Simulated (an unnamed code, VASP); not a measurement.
# Ga2As5: VASP beside the unnamed code

```
CELL_PARAMETERS angstrom
1.92323 1.11038 11.65331
-1.92323 1.11038 11.65331
0.00000 -2.22075 11.65331
ATOMIC_POSITIONS crystal
Ga 0.70727 0.70727 0.70727
Ga 0.29273 0.29273 0.29273
As 0.43149 0.43149 0.43149
As 0.56851 0.56851 0.56851
As 0.00000 0.00000 0.00000
As 0.13588 0.13588 0.13588
As 0.86412 0.86412 0.86412
```

Alike in both runs: functional PBE; k mesh 12 × 12 × 12; occupations gaussian, width 0.1 eV; no spin polarisation.

The unnamed code relaxed the structure, and its values are those at the end. VASP's run is a single point on that final structure, the one shown.

```csv
,VASP,unnamed code
version,VASP 6.6.1,unnamed code
potentials or method,"VASP PAW PBE potentials, release 64 (Ga_d, As)","scalar-relativistic, plane waves, PAW"
plane-wave cutoff (eV),520,420
valence electrons in the cell,51,101
```

VASP gave:

| Property | Result |
| --- | --- |
| gap on the k mesh at the Fermi level (eV) | none |
| pressure (GPa) | 0.2 |
| rms of the force components (eV/Å) | 0.015 |

Q: Which values does the unnamed code return?

A: gap on the k mesh at the Fermi level (eV): none; pressure (GPa): 0.0; rms of the force components (eV/Å): 0.002.

A gap of «none» marks a metal or a gap that the smearing closes. With one functional, cell and mesh, what is left measures potentials, basis and numerics. VASP's potentials hold 51 valence electrons a cell and the unnamed code's 101, so a difference there can come from the potentials and not from the codes.

Time and hardware:

- unnamed code: 6.9 min of wall time on 1 thread of an AMD EPYC 7R43 (Zen 3), started by `dft run input.yaml --threads 1 --pin off --max-ram 2560MiB --backend cpu --events-out ev --progress --plain --runs-dir out`.

Each time is that of a single run on a host shared with other jobs, which can slow it. The unnamed code's time covers its whole relaxation, of 5 steps. The unnamed code was a development build.
